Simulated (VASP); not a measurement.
# MnAs (P6_3/mmc) in VASP: notebook

Runs on MnAs. Level: PBEsol. Tasks: single point.

All numbers are computed with VASP 6.6.1; they aren't measurements. Logs are shortened: lines on timing, memory, paths and dates and some standing lists are left out, and cuts for length are marked.

## (1) The cell of the first run

It takes space group P6_3/mmc (No. 194, hexagonal). The conventional cell has a = 3.536 Å, b = 3.536 Å, c = 5.289 Å, α = 90.00°, β = 90.00°, γ = 120.00°. Mn (site symmetry -3m) has 6 As at 2.43 Å and 2 Mn at 2.64 Å within 3.2 Å. Within 3.2 Å of As (site symmetry -6m2) lie 6 Mn at 2.43 Å.

## (2) Single point, PBEsol, collinear spin, ferromagnetic start (14.32 Å³/atom)

Input file INCAR:

```
SYSTEM = MnAs
  PREC = Accurate
  ENCUT = 520
  EDIFF = 1E-7
  ISMEAR = 0
  SIGMA = 0.1
  LREAL = .FALSE.
  LASPH = .TRUE.
  NELM = 150
  ALGO = Normal
  ISIF = 2
  LWAVE = .FALSE.
  LCHARG = .TRUE.
  ISPIN = 2
  MAGMOM = 2.66 2.66 0 0
  LORBIT = 11
  LMAXMIX = 4
  GGA = PS
  LELF = .TRUE.
  LVHAR = .TRUE.
  NBANDS = 30
```

Input file KPOINTS:

```
Automatic mesh
0
G
  12 12 8
  0 0 0
```

Input file POSCAR:

```
MnAs
1.0
    3.5361572487      0.0000000000      0.0000000000
   -1.7680786244      3.0624020092      0.0000000000
    0.0000000000      0.0000000000      5.2885539715
Mn As
2 2
Direct
    0.0000000000      0.0000000000      0.0000000000
    0.0000000000      0.0000000000      0.5000000000
    0.3333333333      0.6666666667      0.2500000000
    0.6666666667      0.3333333333      0.7500000000
```

Potentials or basis: VASP PAW PBE potentials, release 64 (Mn_pv, As).

Command:

```console
> cat potpaw_PBE.64/Mn_pv/POTCAR potpaw_PBE.64/As/POTCAR > POTCAR
> mpirun -np 1 vasp_std > vasp.out
```

OUTCAR:

```text
SYSTEM = MnAs
   PREC = Accurate
   ENCUT = 520
   EDIFF = 1E-7
   ISMEAR = 0
   LREAL = .FALSE.
   LASPH = .TRUE.
   NELM = 150
   ISIF = 2
   ISPIN = 2
   LORBIT = 11
   GGA = PS

 ion  position               nearest neighbor table
   1  0.000  0.000  0.000-   3 2.43   4 2.43   4 2.43   3 2.43   4 2.43   3 2.43   2 2.64   2 2.64

   2  0.000  0.000  0.500-   3 2.43   4 2.43   4 2.43   3 2.43   4 2.43   3 2.43   1 2.64   1 2.64

   3  0.333  0.667  0.250-   1 2.43   2 2.43   1 2.43   2 2.43   1 2.43   2 2.43
   4  0.667  0.333  0.750-   1 2.43   2 2.43   1 2.43   2 2.43   1 2.43   2 2.43

  LATTYP: Found a hexagonal cell.
 ALAT       =     3.5361572487
 C/A-ratio  =     1.4955652703

  Lattice vectors:

 A1 = (   3.5361572487,   0.0000000000,   0.0000000000)
 A2 = (  -1.7680786244,   3.0624020092,   0.0000000000)
 A3 = (   0.0000000000,   0.0000000000,   5.2885539715)

Analysis of symmetry for initial positions (statically):
=====================================================================
 Subroutine PRICEL returns:
 Original cell was already a primitive cell.

 Routine SETGRP: Setting up the symmetry group for a
 hexagonal supercell.

 Subroutine GETGRP returns: Found 24 space group operations
 (whereof 12 operations were pure point group operations)
 out of a pool of 24 trial point group operations.

The static configuration has the point symmetry D_3d.
 The point group associated with its full space group is D_6h.

Analysis of symmetry for dynamics (positions and initial velocities):
=====================================================================
 Subroutine PRICEL returns:
 Original cell was already a primitive cell.

 Routine SETGRP: Setting up the symmetry group for a
 hexagonal supercell.

 Subroutine GETGRP returns: Found 24 space group operations
 (whereof 12 operations were pure point group operations)
 out of a pool of 24 trial point group operations.

The dynamic configuration has the point symmetry D_3d.
 The point group associated with its full space group is D_6h.

Analysis of structural, dynamic, and magnetic symmetry:
=====================================================================
 Subroutine PRICEL returns:
 Original cell was already a primitive cell.

 Routine SETGRP: Setting up the symmetry group for a
 hexagonal supercell.

 Subroutine GETGRP returns: Found 24 space group operations
 (whereof 12 operations were pure point group operations)
 out of a pool of 24 trial point group operations.

The overall configuration has the point symmetry D_3d.
 The point group associated with its full space group is D_6h.

 Subroutine INISYM returns: Found 24 space group operations
 (whereof 12 operations are pure point group operations),
 and found     1 'primitive' translations

----------------------------------------------------------------------------------------

                                     Primitive cell

  volume of cell :      57.2705

  direct lattice vectors                    reciprocal lattice vectors
     3.536157249  0.000000000  0.000000000     0.282792854  0.163270530  0.000000000
    -1.768078624  3.062402009  0.000000000     0.000000000  0.326541061  0.000000000
     0.000000000  0.000000000  5.288553971     0.000000000  0.000000000  0.189087604

  length of vectors
     3.536157249  3.536157249  5.288553971     0.326541061  0.326541061  0.189087604

  position of ions in fractional coordinates (direct lattice)
     0.000000000  0.000000000  0.000000000
     0.000000000  0.000000000  0.500000000
     0.333333333  0.666666667  0.250000000
     0.666666667  0.333333333  0.750000000

  ion indices of the primitive-cell ions
   primitive index   ion index
                 1           1
                 2           2
                 3           3
                 4           4

----------------------------------------------------------------------------------------

 KPOINTS: Automatic mesh

Automatic generation of k-mesh.
 Grid dimensions read from file:
 generate k-points for:   12   12    8

 Generating k-lattice:

  Cartesian coordinates                     Fractional coordinates (reciprocal lattice)
     0.023566071  0.013605878  0.000000000     0.083333333 -0.000000000  0.000000000
     0.000000000  0.027211755  0.000000000     0.000000000  0.083333333  0.000000000
     0.000000000  0.000000000  0.023635951     0.000000000  0.000000000  0.125000000

  Length of vectors
     0.027211755  0.027211755  0.023635951

  Shift w.r.t. Gamma in fractional coordinates (k-lattice)
     0.000000000  0.000000000  0.000000000

 Subroutine IBZKPT returns following result:
 ===========================================

 Found     95 irreducible k-points:

 Following reciprocal coordinates:
            Coordinates               Weight
  0.000000  0.000000  0.000000      1.000000
  0.083333  0.000000  0.000000      6.000000
  0.166667  0.000000  0.000000      6.000000
  0.250000  0.000000  0.000000      6.000000
  0.333333  0.000000  0.000000      6.000000
  0.416667  0.000000  0.000000      6.000000
[... 16 lines left out ...]
  0.250000  0.000000  0.125000     12.000000
  0.333333  0.000000  0.125000     12.000000
 [... further k-points ...]
   k-points           NKPTS =     95   k-points in BZ     NKDIM =     95   number of bands    NBANDS=     30
   number of dos      NEDOS =    301   number of ions     NIONS =      4
   total plane-waves  NPLWV =  31360
   dimension x,y,z NGX =    28 NGY =   28 NGZ =   40
   dimension x,y,z NGXF=    56 NGYF=   56 NGZF=   80
   ions per type =               2   2
   NGX,Y,Z   is equivalent  to a cutoff of  13.16, 13.16, 12.57 a.u.
   NGXF,Y,Z  is equivalent  to a cutoff of  26.33, 26.33, 25.15 a.u.
 SYSTEM =  MnAs
   PREC   = accura    normal or accurate (medium, high low for compatibility)
   ISTART =      0    job   : 0-new  1-cont  2-samecut
   ICHARG =      2    charge: 1-file 2-atom 10-const
   ISPIN  =      2    spin polarized calculation?
   LNONCOLLINEAR =      F non collinear calculations
   LSORBIT =      F    spin-orbit coupling
   LASPH  =      T    aspherical Exc in radial PAW
   ENCUT  =  520.0 eV  38.22 Ry    6.18 a.u.   6.57  6.57  9.83*2*pi/ulx,y,z
   NELM   =    150;   NELMIN=  2; NELMDL= -5     # of ELM steps
   EDIFF  = 0.1E-06   stopping-criterion for ELM
   LREAL  =      F    real-space projection
   EDIFFG = 0.1E-05   stopping-criterion for IOM
   NSW    =      0    number of steps for IOM
   IBRION =     -1    ionic relax: 0-MD 1-quasi-New 2-CG
   NFREE  =      0    steps in history (QN), initial steepest desc. (CG)
   ISIF   =      2    stress and relaxation
   ISYM   =      2    0-nonsym 1-usesym 2-fastsym
   POTIM  = 0.5000    time-step for ionic-motion
   TEBEG  =    0.0;   TEEND  =   0.0 temperature during run
   PSTRESS=    0.0 pullay stress
   NELECT =      36.0000    total number of electrons
   NUPDOWN=      -1.0000    fix difference up-down
   EMIN   =  10.00;   EMAX   =-10.00  energy-range for DOS
   EFERMI =   0.00;   METHOD = LEGACY
   ISMEAR =     0;   SIGMA  =   0.10  broadening in eV -4-tet -1-fermi 0-gaus
   EFERMI_NEDOS =   21; number of points for ismear=-14 and -15
   IALGO  =     38    algorithm
   IMIX   =      4    mixing-type and parameters
     AMIX     =   0.40;   BMIX     =  1.00
     AMIX_MAG =   1.60;   BMIX_MAG =  1.00
  volume/ion in A,a.u.               =      14.32        96.62
  Fermi-wavevector in a.u.,A,eV,Ry     =   1.402379  2.650112 26.758131  1.966667
  Thomas-Fermi vector in A             =   2.525147
   LORBIT       =     11    0 simple, 1 ext, 2 COOP (PROOUT), +10 PAW based schemes
   GGA     = PS    functional components
   LHFCALC =     F    Hartree Fock is set to
   AEXX    =    0.0000 exact exchange contribution
   IVDW    =     0    specifies the selected vdW correction
   LEPSILON=     F    determine dielectric tensor
   LRPA    =     F    only Hartree local field effects (RPA)
 spin polarized calculation
 Gauss-broadening in eV      SIGMA  =   0.10
  energy-cutoff  :      520.00
  volume of cell :       57.27
 maximum number of plane-waves:      1580
 NGX is ok and might be reduce to    28

 number of electron      35.9999987 magnetization       4.5260079

 Free energy of the ion-electron system (eV)
  ---------------------------------------------------
  ext. energy  EPLUGINS =         0.00000000
  ---------------------------------------------------
  free energy    TOTEN  =       -30.51726627 eV

  energy without entropy =      -30.50236267  energy(sigma->0) =      -30.50981447

 E-fermi :   8.4906     XC(G=0): -12.1583

 val. band max:        8.4805999106   @ k =   0.2500   0.0833   0.1250
 cond. band min:       8.4987512633   @ k =   0.3333   0.1667   0.5000
 fundamental gap:      0.0181513527
 Fermi energy:         8.4905940188

 spin component 1

 k-point     1 :       0.0000    0.0000    0.0000
  band No.  band energies     occupation
      1     -40.7127      1.00000
      2     -40.7127      1.00000
      3     -40.6894      1.00000
      4     -40.6894      1.00000
      5     -40.6375      1.00000
      6     -40.4164      1.00000
[... 22 lines left out ...]
     29      19.8137      0.00000
     30      19.8137      0.00000

 k-point     2 :       0.0833    0.0000    0.0000
  band No.  band energies     occupation
      1     -40.7138      1.00000
      2     -40.7130      1.00000
      3     -40.6903      1.00000
      4     -40.6896      1.00000
      5     -40.6373      1.00000
      6     -40.4163      1.00000
[... 22 lines left out ...]
     29      18.5125      0.00000
     30      18.8291      0.00000

 k-point     3 :       0.1667    0.0000    0.0000
  band No.  band energies     occupation
      1     -40.7168      1.00000
      2     -40.7138      1.00000
      3     -40.6928      1.00000
      4     -40.6901      1.00000
      5     -40.6366      1.00000
      6     -40.4160      1.00000
[... 682 lines left out ...]
     29      17.8369      0.00000
     30      18.8931      0.00000

 k-point    24 :       0.3333    0.0000    0.1250
  band No.  band energies     occupation
      1     -40.7241      1.00000
      2     -40.7150      1.00000
      3     -40.7005      1.00000
      4     -40.6925      1.00000
      5     -40.6265      1.00000
      6     -40.4236      1.00000
[... 22 lines left out ...]
     29      19.3003      0.00000
     30      19.4631      0.00000

 [... further k-points ...]

 spin component 2

 k-point     1 :       0.0000    0.0000    0.0000
  band No.  band energies     occupation
      1     -38.3966      1.00000
      2     -38.2440      1.00000
      3     -38.2440      1.00000
      4     -38.2175      1.00000
      5     -38.2175      1.00000
      6     -38.1517      1.00000
[... 22 lines left out ...]
     29      20.2899      0.00000
     30      20.5713      0.00000

 k-point     2 :       0.0833    0.0000    0.0000
  band No.  band energies     occupation
      1     -38.3963      1.00000
      2     -38.2453      1.00000
      3     -38.2443      1.00000
      4     -38.2186      1.00000
      5     -38.2177      1.00000
      6     -38.1516      1.00000
[... 22 lines left out ...]
     29      19.1911      0.00000
     30      19.2327      0.00000

 k-point     3 :       0.1667    0.0000    0.0000
  band No.  band energies     occupation
      1     -38.3955      1.00000
      2     -38.2490      1.00000
      3     -38.2453      1.00000
      4     -38.2215      1.00000
      5     -38.2184      1.00000
      6     -38.1512      1.00000
[... 682 lines left out ...]
     29      18.0596      0.00000
     30      19.2861      0.00000

 k-point    24 :       0.3333    0.0000    0.1250
  band No.  band energies     occupation
      1     -38.3841      1.00000
      2     -38.2578      1.00000
      3     -38.2468      1.00000
      4     -38.2306      1.00000
      5     -38.2211      1.00000
      6     -38.1596      1.00000
[... 22 lines left out ...]
     29      19.4505      0.00000
     30      19.8841      0.00000

 [... further k-points ...]

------------------------ aborting loop because EDIFF is reached ----------------------------------------

  FORCE on cell =-STRESS in cart. coord.  units (eV):
  Direction    XX          YY          ZZ          XY          YZ          ZX
  --------------------------------------------------------------------------------------
  -------------------------------------------------------------------------------------
  Total        1.1609895      1.1609895      1.2227918     -0.0000000      0.0000000     -0.0000000
  in kB       32.4794126     32.4794126     34.2083716     -0.0000000      0.0000000     -0.0000000
  external PRESSURE =      33.0557323 kB  Pullay stress =       0.0000000 kB

 VOLUME and BASIS-vectors are now :
 -----------------------------------------------------------------------------
  energy-cutoff  :      520.00
  volume of cell :       57.27
      direct lattice vectors                 reciprocal lattice vectors
     3.536157249  0.000000000  0.000000000     0.282792854  0.163270530  0.000000000
    -1.768078624  3.062402009  0.000000000     0.000000000  0.326541061  0.000000000
     0.000000000  0.000000000  5.288553971     0.000000000  0.000000000  0.189087604

 POSITION                                       TOTAL-FORCE (eV/Angst)
 -----------------------------------------------------------------------------------
      0.00000      0.00000      0.00000        -0.000000     -0.000000      0.000000
      0.00000      0.00000      2.64428        -0.000000     -0.000000      0.000000
     -0.00000      2.04160      1.32214         0.000000      0.000000     -0.000000
      1.76808      1.02080      3.96642         0.000000     -0.000000     -0.000000
 -----------------------------------------------------------------------------------
    total drift:                               -0.000000      0.000000     -0.000000

  FREE ENERGIE OF THE ION-ELECTRON SYSTEM (eV)
  ---------------------------------------------------
  free  energy   TOTEN  =       -30.5172662690 eV

  energy  without entropy=      -30.5023626696  energy(sigma->0) =      -30.50981447

 total charge

# of ion       s       p       d       tot
------------------------------------------
    1        0.321   6.322   5.234  11.877
    2        0.321   6.322   5.234  11.877
    3        1.209   1.576   0.087   2.872
    4        1.209   1.576   0.087   2.872
--------------------------------------------------
tot          3.059  15.797  10.641  29.497

 magnetization (x)

# of ion       s       p       d       tot
------------------------------------------
    1        0.025   0.022   2.262   2.309
    2        0.025   0.022   2.262   2.309
    3       -0.005  -0.087   0.006  -0.086
    4       -0.005  -0.087   0.006  -0.086
--------------------------------------------------
tot          0.040  -0.129   4.536   4.447
```

Run time: 4.5 min. Hardware: 1 thread of Intel Xeon Platinum 8488C (Sapphire Rapids), shared host; peak memory 0.36 GiB.

Results:

- Free energy: -30.5173 eV
- Pressure: 3.3 GPa
- Net moment: 4.53 μB per cell
- Site moments: Mn +2.31; As -0.09 μB
- Valence electrons inside the program's atomic spheres: Mn 11.88; As 2.87

Levels at points of the mesh, in eV from the Fermi level:
Spin up:
```tsv
k point	band 16	band 17	band 18	band 19	band 20	band 21	band 22	band 23	band 24	band 25
(0.00, 0.00, 0.00)	-2.41	-1.19	-1.19	0.62	0.82	0.82	2.20	3.94	3.94	4.08
(0.50, 0.00, 0.00)	-1.93	-1.70	-1.67	-1.57	-1.24	-1.01	0.53	2.15	4.36	5.49
(0.00, 0.00, 0.50)	-2.23	-2.23	-2.23	-0.33	-0.33	2.90	2.90	2.90	2.90	6.28
(0.50, 0.00, 0.50)	-2.24	-1.76	-1.76	-1.42	-1.42	1.02	1.02	2.43	2.43	5.05
```
Spin down:
```csv
k point,band 12,band 13,band 14,band 15,band 16,band 17,band 18,band 19,band 20,band 21
"(0.00, 0.00, 0.00)",-1.97,-0.86,-0.86,-0.48,-0.48,0.86,0.86,1.02,1.02,2.14
"(0.50, 0.00, 0.00)",-3.71,-3.43,-2.32,-2.18,0.32,0.35,0.38,0.47,1.12,1.14
"(0.00, 0.00, 0.50)",-2.59,-2.59,-2.59,-0.15,-0.15,-0.15,-0.15,0.77,0.77,3.74
"(0.50, 0.00, 0.50)",-2.95,-2.71,-2.71,-0.58,-0.58,0.57,0.57,0.70,0.70,2.18
```

Caveat: the cell stands under pressure; the PAW data sets were made with another functional, which shifts forces and pressure a little; the run started ferromagnetic, and an antiferromagnetic order may lie lower in energy.

(Continued in part 2 of 2.)
